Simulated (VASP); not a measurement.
# C (R-3m) in VASP: notebook, part 2 of 2

VASP 6.6.1. The steps go on from the part before.

**4. Single point, PBEsol**

INCAR

```
SYSTEM = C
ALGO = Normal
EDIFF = 1E-6
ENCUT = 520
GGA = PS
ISIF = 2
ISMEAR = 0
LASPH = .True.
LCHARG = .False.
LREAL = .False.
LWAVE = .False.
NBANDS = 31
NELM = 80
PREC = Accurate
SIGMA = 0.02
```

KPOINTS

```
k-points
0
Gamma
  12 12 12
  0 0 0
```

POSCAR

```
C
1.0
    1.2533969503      0.7236490667     10.3162177860
   -1.2533969503      0.7236490667     10.3162177860
    0.0000000000     -1.4472981334     10.3162177860
C
10
Direct
    0.0248220069      0.0248220069      0.0248220069
    0.9751779931      0.9751779931      0.9751779931
    0.1086877374      0.1086877374      0.1086877374
    0.8913122626      0.8913122626      0.8913122626
    0.1583652898      0.1583652898      0.1583652898
    0.8416347102      0.8416347102      0.8416347102
    0.3748635523      0.3748635523      0.3748635523
    0.6251364477      0.6251364477      0.6251364477
    0.4253181912      0.4253181912      0.4253181912
    0.5746818088      0.5746818088      0.5746818088
```

Potentials or basis: VASP PAW PBE potentials, release 64 (C).

On the command line:

```bash
cat potpaw_PBE.64/C/POTCAR > POTCAR
mpirun -np 1 vasp_std > vasp.out
```

OUTCAR:

```text
SYSTEM = C
   EDIFF = 1E-6
   ENCUT = 520
   GGA = PS
   ISIF = 2
   ISMEAR = 0
   LASPH = .True.
   LREAL = .False.
   NELM = 80
   PREC = Accurate

 ion  position               nearest neighbor table
   1  0.025  0.025  0.025-   2 1.54   7 1.54   7 1.54   7 1.54
   2  0.975  0.975  0.975-   1 1.54   8 1.54   8 1.54   8 1.54
   3  0.109  0.109  0.109-   9 1.54   9 1.54   9 1.54   5 1.54
   4  0.891  0.891  0.891-  10 1.54  10 1.54  10 1.54   6 1.54
   5  0.158  0.158  0.158-   6 1.54   6 1.54   6 1.54   3 1.54
   6  0.842  0.842  0.842-   5 1.54   5 1.54   5 1.54   4 1.54
   7  0.375  0.375  0.375-   1 1.54   1 1.54   1 1.54   9 1.56
   8  0.625  0.625  0.625-   2 1.54   2 1.54   2 1.54  10 1.56
   9  0.425  0.425  0.425-   3 1.54   3 1.54   3 1.54   7 1.56
  10  0.575  0.575  0.575-   4 1.54   4 1.54   4 1.54   8 1.56

  LATTYP: Found a trigonal (rhomboedric) cell.
 ALAT       =    10.4172463394
 COS(alpha) =     0.9710464784

  Lattice vectors:

[... 201 lines left out ...]

 k-point     1 :       0.0000    0.0000    0.0000
  band No.  band energies     occupation
      1     -11.8138      2.00000
      2     -10.7471      2.00000
      3     -10.6749      2.00000
      4      -7.5489      2.00000
      5      -7.5286      2.00000
      6      -1.7576      2.00000
[... 805 lines left out ...]
     30      20.5518      0.00000
     31      20.8210      0.00000

 [... further k-points ...]

------------------------ aborting loop because EDIFF is reached ----------------------------------------

  FORCE on cell =-STRESS in cart. coord.  units (eV):
  Direction    XX          YY          ZZ          XY          YZ          ZX
  --------------------------------------------------------------------------------------
  -------------------------------------------------------------------------------------
  Total        0.4006202      0.4006202      0.3861877     -0.0000000      0.0000000      0.0000000
  in kB       11.4328649     11.4328649     11.0209913     -0.0000000      0.0000000      0.0000000
  external PRESSURE =      11.2955737 kB  Pullay stress =       0.0000000 kB

 VOLUME and BASIS-vectors are now :
 -----------------------------------------------------------------------------
  energy-cutoff  :      520.00
  volume of cell :       56.14
      direct lattice vectors                 reciprocal lattice vectors
     1.253396950  0.723649067 10.316217786     0.398915922  0.230314215  0.032311584
    -1.253396950  0.723649067 10.316217786    -0.398915922  0.230314215  0.032311584
     0.000000000 -1.447298133 10.316217786     0.000000000 -0.460628430  0.032311584

 POSITION                                       TOTAL-FORCE (eV/Angst)
 -----------------------------------------------------------------------------------
      0.00000      0.00000      0.76821         0.000000      0.000000     -0.000754
      0.00000      0.00000     30.18045         0.000000      0.000000      0.000754
      0.00000      0.00000      3.36374         0.000000      0.000000      0.000733
      0.00000      0.00000     27.58491         0.000000      0.000000     -0.000733
      0.00000      0.00000      4.90119         0.000000      0.000000     -0.000613
      0.00000      0.00000     26.04746         0.000000      0.000000      0.000613
      0.00000      0.00000     11.60152         0.000000     -0.000000      0.005230
      0.00000      0.00000     19.34713         0.000000      0.000000     -0.005230
      0.00000      0.00000     13.16303         0.000000     -0.000000     -0.005381
      0.00000      0.00000     17.78563         0.000000     -0.000000      0.005381
 -----------------------------------------------------------------------------------
    total drift:                                0.000000      0.000000     -0.000000

  FREE ENERGIE OF THE ION-ELECTRON SYSTEM (eV)
  ---------------------------------------------------
  free  energy   TOTEN  =       -96.1822351709 eV

  energy  without entropy=      -96.1822351709  energy(sigma->0) =      -96.18223517
```

OSZICAR:

```text
N       E                     dE             d eps       ncg     rms          rms(c)
DAV:   1     0.842505732021E+02    0.84251E+02   -0.21283E+04 11718   0.126E+03
DAV:   2    -0.928829654983E+02   -0.17713E+03   -0.16919E+03 14901   0.242E+02
DAV:   3    -0.995391747810E+02   -0.66562E+01   -0.66194E+01 15601   0.430E+01
DAV:   4    -0.995990241051E+02   -0.59849E-01   -0.59749E-01 16019   0.426E+00
DAV:   5    -0.995997978013E+02   -0.77370E-03   -0.77344E-03 15577   0.446E-01    0.127E+01
DAV:   6    -0.970622976069E+02    0.25375E+01   -0.16617E+00 13902   0.630E+00    0.746E+00
DAV:   7    -0.961842444513E+02    0.87805E+00   -0.20715E+00 13855   0.721E+00    0.143E+00
DAV:   8    -0.961821098975E+02    0.21346E-02   -0.54429E-02 14769   0.118E+00    0.713E-02
DAV:   9    -0.961821934745E+02   -0.83577E-04   -0.63879E-04 16314   0.157E-01    0.314E-02
DAV:  10    -0.961822244873E+02   -0.31013E-04   -0.49172E-05 14705   0.400E-02    0.151E-02
DAV:  11    -0.961822347954E+02   -0.10308E-04   -0.64159E-06 14563   0.165E-02    0.263E-03
DAV:  12    -0.961822351709E+02   -0.37548E-06   -0.45742E-07  9728   0.434E-03
   1 F= -.96182235E+02 E0= -.96182235E+02  d E =-.126206E-19
```

stdout:

```text
POSCAR found type information on POSCAR C
 POSCAR found :  1 types and      10 ions
 scaLAPACK will be used
 -----------------------------------------------------------------------------
|                                                                             |
|                                                                             |
|     You enforced a specific xc type in the INCAR file but a different       |
|     I HOPE YOU KNOW WHAT YOU ARE DOING!                                     |
|                                                                             |
 -----------------------------------------------------------------------------

 LDA part: xc-table for (Slater+PW92), standard interpolation
 POSCAR, INCAR and KPOINTS ok, starting setup
 FFT: planning ... GRIDC
 FFT: planning ... GRID_SOFT
 FFT: planning ... GRID
 WAVECAR not read
 entering main loop
```

Run time: 54 min. Hardware: 1 thread of AMD EPYC 9755, shared host; peak memory 0.92 GiB.

Results:

- Free energy: -96.1822 eV
- Pressure: 1.1 GPa
- Largest force: 0.005 eV/Å
- Band gap on the k mesh: 4.38 eV (least direct gap 5.32 eV)

Forces on the atoms (eV/Å):
```
C    0.000  0.000 -0.001
C    0.000  0.000  0.001
C    0.000  0.000  0.001
C    0.000  0.000 -0.001
C    0.000  0.000 -0.001
C    0.000  0.000  0.001
C    0.000  0.000  0.005
C    0.000  0.000 -0.005
C    0.000  0.000 -0.005
C    0.000  0.000  0.005
```

Levels at points of the mesh, in eV from the valence-band top:
| k point | band 18 | band 19 | band 20 | band 21 | band 22 | band 23 |
| --- | --- | --- | --- | --- | --- | --- |
| (0.00, 0.00, 0.00) | -0.19 | 0.00 | 0.00 | 5.32 | 5.32 | 5.47 |
| (0.50, 0.00, 0.00) | -4.48 | -3.62 | -2.97 | 4.72 | 4.72 | 6.13 |
| (0.50, 0.50, 0.00) | -4.16 | -3.46 | -3.45 | 4.50 | 5.35 | 5.41 |
| (0.50, 0.50, 0.50) | -0.48 | -0.43 | -0.43 | 5.81 | 5.81 | 5.92 |

Caveat: the PAW data sets were made with another functional, which shifts forces and pressure a little.
